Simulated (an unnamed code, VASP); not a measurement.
Be: VASP beside the unnamed code

```
CELL_PARAMETERS angstrom
0.00000 1.57318 1.57318
1.57318 0.00000 1.57318
1.57318 1.57318 0.00000
ATOMIC_POSITIONS crystal
Be 0.50000 0.50000 0.50000
```

Change from the starting cell: the structure that the rattled black phosphorus type (Cmce, No. 64) fell into.

Alike in both runs: functional PBEsol; k mesh 30 × 30 × 30; occupations gaussian, width 0.1 eV; no spin polarisation.

The unnamed code relaxed the structure, and its values are those at the end. VASP's run is a single point on that final structure, the one shown.

```csv
,VASP,unnamed code
version,VASP 6.6.1,unnamed code
potentials or method,"VASP PAW PBE potentials, release 64 (Be)","scalar-relativistic, plane waves, PAW"
plane-wave cutoff (eV),520,420
valence electrons in the cell,2,2
```

The unnamed code gave:

* gap on the k mesh at the Fermi level (eV): none
* pressure (GPa): 0.0

**Question.** Estimate VASP's values.

**Answer.** gap on the k mesh at the Fermi level (eV): none; pressure (GPa): 0.4.

VASP's potentials were made for PBE, not for PBEsol. A gap of «none» marks a metal or a gap that the smearing closes. With one functional, cell and mesh, what is left measures potentials, basis and numerics.
